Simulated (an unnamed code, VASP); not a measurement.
**In3Sb2As: VASP beside the unnamed code**

```
In Sb As
1.0
     5.36701    0.00000    0.00000
     0.00000    3.25554    5.34114
     0.00000   -3.25554    5.34114
In Sb As
3 2 1
Direct
  0.00000 0.14319 0.63303
  0.00000 0.63303 0.14319
  0.00000 0.12636 0.12636
  0.50000 0.45732 0.95294
  0.50000 0.95294 0.45732
  0.50000 0.41054 0.41054
```

Alike in both runs: functional PBE; k mesh 6 × 6 × 6; occupations gaussian, width 0.1 eV; no spin polarisation.

The unnamed code relaxed the structure, and its values are those at the end. VASP's run is a single point on that final structure, the one shown.

|  | VASP | unnamed code |
| --- | --- | --- |
| version | VASP 6.6.1 | unnamed code |
| potentials or method | VASP PAW PBE potentials, release 64 (In_d, Sb, As) | scalar-relativistic, plane waves, PAW |
| plane-wave cutoff (eV) | 520 | 420 |
| valence electrons in the cell | 54 | 84 |

|  | VASP | unnamed code | unnamed code less VASP |
| --- | --- | --- | --- |
| gap on the k mesh at the Fermi level (eV) | none | none | - |
| pressure (GPa) | 0.0 | 0.0 | 0.00 |
| rms of the force components (eV/Å) | 0.009 | 0.004 | -0.0050 |

A gap of «none» marks a metal or a gap that the smearing closes. VASP's potentials hold 54 valence electrons a cell and the unnamed code's 84, so a difference there can come from the potentials and not from the codes.

Neither program's run includes spin-orbit coupling.

How long it took:

- unnamed code: 243 s of wall time on 1 thread of an Arm Neoverse V1, started by `dft run input.yaml --threads 1 --pin off --max-ram 2560MiB --backend cpu --events-out ev --progress --plain --runs-dir out`.

Each run was timed once on a shared host, so it is rough. The unnamed code's time covers its whole relaxation, of 5 steps. The unnamed code was a development build.
